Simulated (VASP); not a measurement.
Bi: electric field gradients with PBE

Bi:

```
CELL_PARAMETERS angstrom
2.22886 1.28683 4.11216
-2.22886 1.28683 4.11216
0.00000 -2.57367 4.11216
ATOMIC_POSITIONS crystal
Bi 0.23389 0.23389 0.23389
Bi 0.76611 0.76611 0.76611
```

This cell differs from its parent crystal: z stretched by +4 % at fixed volume.

* Program: VASP 6.6.1
* Task: electric field gradients
* Functional: PBE
* Potentials or basis: VASP PAW PBE potentials, release 64 (Bi_d)
* Cutoff: 520 eV
* k mesh: 11 × 11 × 11
* Occupations: fermi-dirac, width 0.03 eV
* Spin: no spin polarisation
* Dipole correction: no
* Further INCAR settings: ALGO = Normal; EDIFF = 1e-08; NBANDS = 22

```
Pressure                                : 2.0 GPa
Largest force                           : 0.102 eV/Å
Band gap on the k mesh                  : zero (bands 15 and 16 overlap by 0.20 eV)
Largest electric field gradient by atom : Bi +3.9 V/Å²
```

Forces on the atoms (eV/Å):
```
Bi   0.000  0.000  0.102
Bi   0.000  0.000 -0.102
```

Stress tensor (GPa, compression positive):
```
2.51 0.00 0.00
0.00 2.51 0.00
0.00 0.00 1.06
```

Levels at points of the mesh, in eV from the Fermi level:
```
           k point  band 13  band 14  band 15  band 16  band 17  band 18
(0.00, 0.00, 0.00)    -1.92    -1.06    -1.06     2.42     2.85     2.85
```

Electric field gradients, principal values (V/Å²):
```
atom   least  middle  greatest (by size)
1 Bi  -1.950  -1.950               3.900
2 Bi  -1.950  -1.950               3.900
```

It took 81 s on 1 thread of Intel(R) Xeon(R) 6975P-C (Granite Rapids) (shared host), peak memory 0.32 GiB.

Caveat: without QUAD_EFG the Cq values of the log hold for a quadrupole moment of 1 mb, not for the nuclei; spin-orbit coupling is left out, which moves the levels of the heavy elements.
